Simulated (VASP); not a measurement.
# Sb (R-3m) in VASP: further runs

Runs on Sb. Level: PBE+D3(BJ). Tasks: relaxation of shape and atoms at fixed volume.

Program: VASP 6.6.1. These are calculated values, not measurements. Logs are shortened: lines on timing, memory, paths and dates and some standing lists are left out, and cuts for length are marked.

### 1 The cell of the first run

It takes space group R-3m (No. 166, trigonal). The conventional cell has a = 4.217 Å, b = 4.217 Å, c = 10.558 Å, α = 90.00°, β = 90.00°, γ = 120.00°. Sb (site symmetry 3m) has 6 Sb at 2.88 to 3.14 Å within 3.8 Å.

### 2 Relaxation of shape and atoms at fixed volume, PBE+D3(BJ) (27.10 Å³/atom)

File INCAR:

```
  PREC = Accurate
  ENCUT = 600
  EDIFF = 1E-6
  ISMEAR = 0
  SIGMA = 0.1
  LREAL = F
  LASPH = T
  NELM = 100
  ALGO = Normal
  ISIF = 4
  LWAVE = F
  LCHARG = F
  GGA = PE
  IVDW = 12
  IBRION = 2
  NSW = 50
  EDIFFG = -0.01
```

File KPOINTS:

```
Automatic mesh
0
Gamma
  12 12 12
```

File POSCAR:

```
Sb
1.0
    2.1084519390      1.2173152946      3.5194710459
   -2.1084519390      1.2173152946      3.5194710459
    0.0000000000     -2.4346305891      3.5194710459
Sb
2
Direct
    0.2394708273      0.2394708273      0.2394708273
    0.7605291727      0.7605291727      0.7605291727
```

Potentials or basis: VASP PAW PBE potentials, release 64 (Sb).

The run is started by

```
> cat potpaw_PBE.64/Sb/POTCAR > POTCAR
> mpirun -np 1 vasp_std > vasp.out
```

OUTCAR:

```text
PREC = Accurate
   ENCUT = 600
   EDIFF = 1E-6
   ISMEAR = 0
   LREAL = F
   LASPH = T
   NELM = 100
   ISIF = 4
   GGA = PE
   IVDW = 12
   IBRION = 2
   NSW = 50
   EDIFFG = -0.01
 IVDW          = 12

 ion  position               nearest neighbor table
   1  0.239  0.239  0.239-   2 2.88   2 2.88   2 2.88   2 3.14   2 3.14   2 3.14
   2  0.761  0.761  0.761-   1 2.88   1 2.88   1 2.88   1 3.14   1 3.14   1 3.14

  LATTYP: Found a trigonal (rhomboedric) cell.
 ALAT       =     4.2794979318
 COS(alpha) =     0.5145195275

  Lattice vectors:

 A1 = (   2.1084519390,   1.2173152946,   3.5194710459)
 A2 = (  -2.1084519390,   1.2173152946,   3.5194710459)
 A3 = (   0.0000000000,  -2.4346305891,   3.5194710459)

Analysis of symmetry for initial positions (statically):
=====================================================================
 Subroutine PRICEL returns:
 Original cell was already a primitive cell.

 Routine SETGRP: Setting up the symmetry group for a
 trigonal (rhombohedral) supercell.

 Subroutine GETGRP returns: Found 12 space group operations
 (whereof 12 operations were pure point group operations)
 out of a pool of 12 trial point group operations.

The static configuration has the point symmetry D_3d.

Analysis of symmetry for dynamics (positions and initial velocities):
=====================================================================
 Subroutine PRICEL returns:
 Original cell was already a primitive cell.

 Routine SETGRP: Setting up the symmetry group for a
 trigonal (rhombohedral) supercell.

 Subroutine GETGRP returns: Found 12 space group operations
 (whereof 12 operations were pure point group operations)
 out of a pool of 12 trial point group operations.

The dynamic configuration has the point symmetry D_3d.

 Subroutine INISYM returns: Found 12 space group operations
 (whereof 12 operations are pure point group operations),
 and found     1 'primitive' translations

----------------------------------------------------------------------------------------

                                     Primitive cell

  volume of cell :      54.1995

  direct lattice vectors                    reciprocal lattice vectors
     2.108451939  1.217315295  3.519471046     0.237140810  0.136913310  0.094711202
    -2.108451939  1.217315295  3.519471046    -0.237140810  0.136913310  0.094711202
     0.000000000 -2.434630589  3.519471046     0.000000000 -0.273826621  0.094711202

  length of vectors
     4.279497932  4.279497932  4.279497932     0.289743386  0.289743386  0.289743386

  position of ions in fractional coordinates (direct lattice)
     0.239470827  0.239470827  0.239470827
     0.760529173  0.760529173  0.760529173

  ion indices of the primitive-cell ions
   primitive index   ion index
                 1           1
                 2           2

----------------------------------------------------------------------------------------

 KPOINTS: Automatic mesh

Automatic generation of k-mesh.
 Grid dimensions read from file:
 generate k-points for:   12   12   12

 Generating k-lattice:

  Cartesian coordinates                     Fractional coordinates (reciprocal lattice)
     0.019761734  0.011409443  0.007892600     0.083333333  0.000000000 -0.000000000
    -0.019761734  0.011409443  0.007892600     0.000000000  0.083333333 -0.000000000
     0.000000000 -0.022818885  0.007892600    -0.000000000 -0.000000000  0.083333333

  Length of vectors
     0.024145282  0.024145282  0.024145282

  Shift w.r.t. Gamma in fractional coordinates (k-lattice)
     0.000000000  0.000000000  0.000000000

 Subroutine IBZKPT returns following result:
 ===========================================

 Found    189 irreducible k-points:

 Following reciprocal coordinates:
            Coordinates               Weight
  0.000000  0.000000  0.000000      1.000000
  0.083333 -0.000000 -0.000000      6.000000
  0.166667 -0.000000 -0.000000      6.000000
  0.250000 -0.000000 -0.000000      6.000000
  0.333333 -0.000000 -0.000000      6.000000
  0.416667 -0.000000 -0.000000      6.000000
[... 16 lines left out ...]
  0.500000  0.166667 -0.000000     12.000000
 -0.416667  0.166667  0.000000     12.000000
 [... further k-points ...]
   k-points           NKPTS =    189   k-points in BZ     NKDIM =    189   number of bands    NBANDS=      9
   number of dos      NEDOS =    301   number of ions     NIONS =      2
   total plane-waves  NPLWV =  46656
   dimension x,y,z NGX =    36 NGY =   36 NGZ =   36
   dimension x,y,z NGXF=    72 NGYF=   72 NGZF=   72
   ions per type =               2
   NGX,Y,Z   is equivalent  to a cutoff of  13.98, 13.98, 13.98 a.u.
   NGXF,Y,Z  is equivalent  to a cutoff of  27.97, 27.97, 27.97 a.u.
 SYSTEM =  unknown system
   PREC   = accura    normal or accurate (medium, high low for compatibility)
   ISTART =      0    job   : 0-new  1-cont  2-samecut
   ICHARG =      2    charge: 1-file 2-atom 10-const
   ISPIN  =      1    spin polarized calculation?
   LNONCOLLINEAR =      F non collinear calculations
   LSORBIT =      F    spin-orbit coupling
   LASPH  =      T    aspherical Exc in radial PAW
   ENCUT  =  600.0 eV  44.10 Ry    6.64 a.u.   8.55  8.55  8.55*2*pi/ulx,y,z
   NELM   =    100;   NELMIN=  2; NELMDL= -5     # of ELM steps
   EDIFF  = 0.1E-05   stopping-criterion for ELM
   LREAL  =      F    real-space projection
   EDIFFG = -.1E-01   stopping-criterion for IOM
   NSW    =     50    number of steps for IOM
   IBRION =      2    ionic relax: 0-MD 1-quasi-New 2-CG
   NFREE  =      1    steps in history (QN), initial steepest desc. (CG)
   ISIF   =      4    stress and relaxation
   ISYM   =      2    0-nonsym 1-usesym 2-fastsym
   POTIM  = 0.5000    time-step for ionic-motion
   TEBEG  =    0.0;   TEEND  =   0.0 temperature during run
   PSTRESS=    0.0 pullay stress
   NELECT =      10.0000    total number of electrons
   NUPDOWN=      -1.0000    fix difference up-down
   EMIN   =  10.00;   EMAX   =-10.00  energy-range for DOS
   EFERMI =   0.00;   METHOD = LEGACY
   ISMEAR =     0;   SIGMA  =   0.10  broadening in eV -4-tet -1-fermi 0-gaus
   EFERMI_NEDOS =   21; number of points for ismear=-14 and -15
   IALGO  =     38    algorithm
   IMIX   =      4    mixing-type and parameters
     AMIX     =   0.40;   BMIX     =  1.00
     AMIX_MAG =   1.60;   BMIX_MAG =  1.00
  volume/ion in A,a.u.               =      27.10       182.88
  Fermi-wavevector in a.u.,A,eV,Ry     =   0.931987  1.761199 11.818008  0.868599
  Thomas-Fermi vector in A             =   2.058537
   LORBIT       =      0    0 simple, 1 ext, 2 COOP (PROOUT), +10 PAW based schemes
   GGA     = PE    functional components
   LHFCALC =     F    Hartree Fock is set to
   AEXX    =    0.0000 exact exchange contribution
   IVDW    =    12    specifies the selected vdW correction
   LEPSILON=     F    determine dielectric tensor
   LRPA    =     F    only Hartree local field effects (RPA)
 conjugate gradient relaxation of ions
 non-spin polarized calculation
 Gauss-broadening in eV      SIGMA  =   0.10
  energy-cutoff  :      600.00
  volume of cell :       54.20
 maximum number of plane-waves:      1841
 NGX is ok and might be reduce to    36
   NGX = 17   NGY = 17   NGZ = 17

--------------------------------------- Ionic step        1  -------------------------------------------

 number of electron      10.0000000 magnetization

 Free energy of the ion-electron system (eV)
  ---------------------------------------------------
  ext. energy  EPLUGINS =         0.00000000
  ---------------------------------------------------
  free energy    TOTEN  =        -8.06690945 eV

  energy without entropy =       -8.06497872  energy(sigma->0) =       -8.06594409

------------------------ aborting loop because EDIFF is reached ----------------------------------------

 Edisp (eV)   -1.05653

 E8    (eV) :    -0.4926

  FORCE on cell =-STRESS in cart. coord.  units (eV):
  Direction    XX          YY          ZZ          XY          YZ          ZX
  --------------------------------------------------------------------------------------
  -------------------------------------------------------------------------------------
  Total       2.00305     2.00305     1.89360     0.00000     0.00000     0.00000
  in kB      59.21167    59.21167    55.97631     0.00000     0.00000     0.00000
  external pressure =       58.13 kB  Pullay stress =        0.00 kB
[... 181 lines left out ...]
  energy  without entropy=       -9.1246736684  energy(sigma->0) =       -9.12615078

--------------------------------------- Ionic step        6  -------------------------------------------

 number of electron      10.0000000 magnetization

 Free energy of the ion-electron system (eV)
  ---------------------------------------------------
  ext. energy  EPLUGINS =         0.00000000
  ---------------------------------------------------
  free energy    TOTEN  =        -8.07121923 eV

  energy without entropy =       -8.06832214  energy(sigma->0) =       -8.06977069

 E-fermi :   8.4869     XC(G=0): -10.0294

 val. band max:        8.4749951991   @ k =   0.5000   0.4167   0.4167
 cond. band min:       8.4873796231   @ k =   0.4167   0.0833   0.0833
 fundamental gap:      0.0123844240
 Fermi energy:         8.4869476268

 k-point     1 :       0.0000    0.0000    0.0000
  band No.  band energies     occupation
      1      -4.7932      2.00000
      2       4.5172      2.00000
      3       6.5614      2.00000
      4       6.6086      2.00000
      5       6.6086      2.00000
      6      11.5667      0.00000
      7      11.8153      0.00000
      8      11.8153      0.00000
      9      13.2498      0.00000
[... 265 lines left out ...]
 k-point    24 :      -0.4167    0.1667    0.0000
  band No.  band energies     occupation
      1      -1.9251      2.00000
      2      -1.2949      2.00000
      3       4.6623      2.00000
      4       6.3337      2.00000
      5       6.8998      2.00000
      6       9.5079      0.00000
      7      10.2861      0.00000
      8      12.0567      0.00000
      9      15.4062      0.00000

 [... further k-points ...]

------------------------ aborting loop because EDIFF is reached ----------------------------------------

 Edisp (eV)   -1.05643

 E8    (eV) :    -0.4925

  FORCE on cell =-STRESS in cart. coord.  units (eV):
  Direction    XX          YY          ZZ          XY          YZ          ZX
  --------------------------------------------------------------------------------------
  -------------------------------------------------------------------------------------
  Total       1.76310     1.76310     1.74468     0.00000     0.00000     0.00000
  in kB      52.11838    52.11838    51.57395     0.00000     0.00000     0.00000
  external pressure =       51.94 kB  Pullay stress =        0.00 kB
[... 17 lines left out ...]
  FREE ENERGIE OF THE ION-ELECTRON SYSTEM (eV)
  ---------------------------------------------------
  free  energy   TOTEN  =        -9.1276469110 eV

  energy  without entropy=       -9.1247498213  energy(sigma->0) =       -9.12619837

 reached required accuracy - stopping structural energy minimisation
```

Wall time 3.3 min (1 thread of Intel Xeon Platinum 8375C at 2.90GHz (Ice Lake), shared host); peak memory 0.29 GiB.

What came out:

```yaml
Free_energy: -9.1276 eV
Energy_gained_by_relaxing: 2.1 meV/atom
Ionic_steps: 6
Pressure_after_relaxing: 5.2 GPa
Band_gap_on_the_k_mesh: zero (bands 5 and 6 overlap by 0.68 eV)
Dispersion_energy_per_atom: -0.528 eV
```

Step by step:
| step | energy change (eV) | largest force (eV/Å) | pressure (GPa) | volume (Å³) |
| --- | --- | --- | --- | --- |
| 1 | 0.0000 | 0.1727 | 5.81 | 54.20 |
| 2 | -0.0025 | 0.1044 | 5.59 | 54.20 |
| 3 | -0.0042 | 0.0135 | 5.16 | 54.20 |
| 4 | -0.0042 | 0.0055 | 5.18 | 54.20 |
| 5 | -0.0042 | 0.0029 | 5.20 | 54.20 |
| 6 | -0.0042 | 0.0018 | 5.19 | 54.20 |

Final structure:
```cif
data_structure
_symmetry_space_group_name_H-M 'P 1'
_symmetry_Int_Tables_number 1
_cell_length_a 4.2664
_cell_length_b 4.2664
_cell_length_c 4.2664
_cell_angle_alpha 59.428
_cell_angle_beta 59.428
_cell_angle_gamma 59.428
_cell_volume 54.20
loop_
_atom_site_label
_atom_site_type_symbol
_atom_site_fract_x
_atom_site_fract_y
_atom_site_fract_z
_atom_site_occupancy
Sb1 Sb 0.24181 0.24181 0.24181 1
Sb2 Sb 0.75819 0.75819 0.75819 1
```

Levels at points of the mesh, in eV from the Fermi level:
```
           k point  band 2  band 3  band 4  band 5  band 6  band 7  band 8  band 9
(0.00, 0.00, 0.00)   -3.97   -1.93   -1.88   -1.88    3.08    3.33    3.33    4.76
(0.50, 0.00, 0.00)  -10.13   -1.38   -1.20   -0.43   -0.13    0.17    0.44    8.68
(0.50, 0.50, 0.00)   -7.60   -6.19   -4.06   -4.04    1.63    5.79    5.92    8.26
(0.50, 0.50, 0.50)   -9.78   -1.09   -1.09   -0.36   -0.36   -0.03    0.83    8.31
```

Caveat: spin-orbit coupling is left out, which moves the levels of the heavy elements.

### 3 Relaxation of shape and atoms at fixed volume, PBE+D3(BJ) (27.99 Å³/atom)

This run uses another cell than the first one, of 27.99 Å³/atom.

File INCAR:

```
PREC = Accurate
ENCUT = 600
EDIFF = 1E-7
ISMEAR = 0
SIGMA = 0.1
LREAL = F
LASPH = T
NELM = 60
ALGO = Normal
ISIF = 4
LWAVE = F
LCHARG = F
GGA = PE
IVDW = 12
IBRION = 2
NSW = 50
EDIFFG = -0.01
```

KPOINTS is that of step 2.

File POSCAR:

```
Sb
1.0
    2.1239423226      1.2262586717      3.5826619559
   -2.1239423226      1.2262586717      3.5826619559
    0.0000000000     -2.4525173434      3.5826619559
Sb
2
Direct
    0.2377700429      0.2377700429      0.2377700429
    0.7622299571      0.7622299571      0.7622299571
```

Potentials or basis: VASP PAW PBE potentials, release 64 (Sb).

The run is started by

```
> cat potpaw_PBE.64/Sb/POTCAR > POTCAR
> mpirun -np 1 vasp_std > vasp.out
```

It took 4.8 min on 1 thread of Intel Xeon Platinum 8375C at 2.90GHz (Ice Lake), shared host; peak memory 0.28 GiB.

The run converged. Its results:

* Free energy: -9.1734 eV
* Energy gained by relaxing: 2.2 meV/atom
* Ionic steps: 7
* Pressure after relaxing: 3.1 GPa
* Band gap on the k mesh: zero (bands 5 and 6 overlap by 0.57 eV)
* Dispersion energy per atom: -0.511 eV

The path:
| step | energy change (eV) | largest force (eV/Å) | pressure (GPa) | volume (Å³) |
| --- | --- | --- | --- | --- |
| 1 | 0.0000 | 0.1769 | 3.74 | 55.99 |
| 2 | -0.0026 | 0.1024 | 3.49 | 55.99 |
| 3 | -0.0042 | 0.0286 | 3.01 | 55.99 |
| 4 | -0.0043 | 0.0103 | 3.08 | 55.99 |
| 5 | -0.0043 | 0.0072 | 3.09 | 55.99 |
| 6 | -0.0044 | 0.0033 | 3.09 | 55.99 |
| 7 | -0.0044 | 0.0004 | 3.09 | 55.99 |

Final structure:
```
CELL_PARAMETERS angstrom
2.13328 1.23165 3.55137
-2.13328 1.23165 3.55137
0.00000 -2.46330 3.55137
ATOMIC_POSITIONS crystal
Sb 0.23988 0.23988 0.23988
Sb 0.76012 0.76012 0.76012
```

Levels at points of the mesh, in eV from the Fermi level:
```
           k point  band 3  band 4  band 5  band 6  band 7  band 8
(0.00, 0.00, 0.00)   -1.92   -1.86   -1.86    2.83    3.16    3.16
(0.50, 0.00, 0.00)   -1.51   -1.31   -0.37    0.01    0.05    0.37
(0.50, 0.50, 0.00)   -5.97   -3.95   -3.93    1.64    5.54    5.75
(0.50, 0.50, 0.50)   -1.15   -1.15   -0.27   -0.27   -0.19    0.86
```

Caveat: spin-orbit coupling is left out, which moves the levels of the heavy elements.

### 4 Relaxation of shape and atoms at fixed volume, PBE+D3(BJ) (28.89 Å³/atom)

This run uses another cell than the first one, of 28.89 Å³/atom.

File INCAR:

```
  PREC = Accurate
  ENCUT = 600
  EDIFF = 1E-6
  ISMEAR = 0
  SIGMA = 0.1
  LREAL = F
  LASPH = T
  NELM = 100
  ALGO = Normal
  ISIF = 4
  LWAVE = F
  LCHARG = F
  GGA = PE
  IVDW = 12
  IBRION = 2
  NSW = 50
  EDIFFG = -0.01
```

File KPOINTS:

```
regular mesh
0
Gamma
  12 12 12
```

File POSCAR:

```
Sb
1.0
    2.1397724068      1.2353981750      3.6425035602
   -2.1397724068      1.2353981750      3.6425035602
    0.0000000000     -2.4707963501      3.6425035602
Sb
2
Direct
    0.2361487233      0.2361487233      0.2361487233
    0.7638512767      0.7638512767      0.7638512767
```

The run is started by

```
> cat potpaw_PBE.64/Sb/POTCAR > POTCAR
> mpirun -np 1 vasp_std > vasp.out
```

Wall time 3.3 min (1 thread of Intel Xeon Platinum 8375C at 2.90GHz (Ice Lake), shared host); peak memory 0.29 GiB.

Results (log left out):

* Free energy: -9.1980 eV
* Energy gained by relaxing: 2.2 meV/atom
* Ionic steps: 6
* Pressure after relaxing: 1.4 GPa
* Band gap on the k mesh: zero (bands 5 and 6 overlap by 0.36 eV)
* Dispersion energy per atom: -0.495 eV

The path:
```csv
step,energy change (eV),largest force (eV/Å),pressure (GPa),volume (Å³)
1,0.0000,0.1870,2.02,57.77
2,-0.0028,0.1012,1.75,57.77
3,-0.0042,0.0224,1.36,57.77
4,-0.0042,0.0103,1.40,57.77
5,-0.0043,0.0051,1.39,57.77
6,-0.0044,0.0002,1.38,57.77
```

Final structure:
```cif
data_structure
_symmetry_space_group_name_H-M 'P 1'
_symmetry_Int_Tables_number 1
_cell_length_a 4.3822
_cell_length_b 4.3822
_cell_length_c 4.3822
_cell_angle_alpha 58.725
_cell_angle_beta 58.725
_cell_angle_gamma 58.725
_cell_volume 57.77
loop_
_atom_site_label
_atom_site_type_symbol
_atom_site_fract_x
_atom_site_fract_y
_atom_site_fract_z
_atom_site_occupancy
Sb1 Sb 0.23815 0.23815 0.23815 1
Sb2 Sb 0.76185 0.76185 0.76185 1
```

Levels at points of the mesh, in eV from the Fermi level:
```csv
k point,band 3,band 4,band 5,band 6,band 7,band 8
"(0.00, 0.00, 0.00)",-1.92,-1.82,-1.82,2.62,3.02,3.02
"(0.50, 0.00, 0.00)",-1.60,-1.41,-0.32,-0.04,0.16,0.32
"(0.50, 0.50, 0.00)",-5.75,-3.84,-3.81,1.67,5.32,5.61
"(0.50, 0.50, 0.50)",-1.18,-1.18,-0.30,-0.15,-0.15,0.91
```

Caveat: spin-orbit coupling is left out, which moves the levels of the heavy elements.

### 5 The runs side by side

```tsv
cell	gap on the mesh (eV)	pressure (GPa)
relaxed from a = 4.279 Å, angles 59.0°, 2 atoms, atomic positions A	none	5.2
relaxed from a = 4.342 Å, angles 58.6°, 2 atoms, atomic positions B	none	3.1
relaxed from a = 4.401 Å, angles 58.2°, 2 atoms, atomic positions C	none	1.4
```

Alike in all rows: task relaxation of shape and atoms at fixed volume; level PBE+D3(BJ); potentials or basis VASP PAW PBE potentials, release 64 (Sb); no spin polarisation; k mesh 12 × 12 × 12; cutoff (eV) 600; smearing gaussian 0.1 eV.

Caveats: spin-orbit coupling is left out, which moves the levels of the heavy elements.

Absolute energies hang on the potentials; compare differences alone.

The gap in the log of VASP goes by the Fermi energy; the results here count the filled bands.